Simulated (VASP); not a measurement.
LiTaO3: single point with PBE

LiTaO3:

```
Li Ta O
1.0
     2.57664    1.48762    4.59353
    -2.57664    1.48762    4.59353
     0.00000   -2.97525    4.59353
Li Ta O
2 2 6
Cartesian
  0.0000 0.0000 4.0088
  0.0000 0.0000 10.8991
  0.0000 0.0000 0.0000
  0.0000 0.0000 6.8903
  1.5666 0.1800 5.6257
  -0.9392 1.2667 5.6257
  -0.6274 -1.4467 5.6257
  1.0100 -1.3076 7.9225
  -1.6375 -0.2209 7.9225
  0.6274 1.5285 7.9225
```

- Program: VASP 6.6.1
- Task: single point
- Functional: PBE
- Potentials or basis: VASP PAW PBE potentials, release 64 (Li_sv, Ta_pv, O)
- Cutoff: 750 eV
- k mesh: 6 × 6 × 6
- Occupations: gaussian, width 0.1 eV
- Spin: no spin polarisation
- Dipole correction: no
- Further INCAR settings: ALGO = Normal; EDIFF = 1e-06; NBANDS = 43

```json
{"Pressure": "5.3 GPa", "Largest force": "0.521 eV/Å", "Band gap on the k mesh": "3.53 eV (least direct gap 3.57 eV)"}
```

Forces on the atoms (eV/Å):
```
Li   0.000  0.000 -0.194
Li   0.000  0.000 -0.194
Ta   0.000  0.000  0.521
Ta   0.000  0.000  0.521
O    0.113 -0.174 -0.109
O    0.094  0.185 -0.109
O   -0.207 -0.011 -0.109
O   -0.113 -0.174 -0.109
O   -0.094  0.185 -0.109
O    0.207 -0.011 -0.109
```

Stress tensor (GPa, compression positive):
```
5.03 0.00 0.00
0.00 5.03 0.00
0.00 0.00 5.95
```

Levels at points of the mesh, in eV from the valence-band top:
| k point | band 28 | band 29 | band 30 | band 31 | band 32 | band 33 | band 34 | band 35 | band 36 | band 37 |
| --- | --- | --- | --- | --- | --- | --- | --- | --- | --- | --- |
| (0.00, 0.00, 0.00) | -0.37 | -0.37 | -0.20 | -0.05 | -0.05 | 3.53 | 3.53 | 3.77 | 5.79 | 5.79 |
| (0.50, 0.00, 0.00) | -0.40 | -0.31 | -0.31 | -0.26 | -0.26 | 4.73 | 4.73 | 5.22 | 5.22 | 5.37 |
| (0.50, 0.50, 0.00) | -1.03 | -0.96 | -0.41 | -0.37 | -0.23 | 3.53 | 4.41 | 4.98 | 5.19 | 5.93 |
| (0.50, 0.50, 0.50) | -0.71 | -0.29 | -0.29 | -0.29 | -0.29 | 5.14 | 5.14 | 5.43 | 5.43 | 5.43 |

Wall time 6.5 min on 1 thread of Oxide Virtual Turin-like Processor, on a shared host, peak memory 0.43 GiB.

Caveat: the cell stands under pressure; spin-orbit coupling is left out, which moves the levels of the heavy elements. Expect the measured gap to be larger: semilocal functionals such as PBE lack the derivative discontinuity.
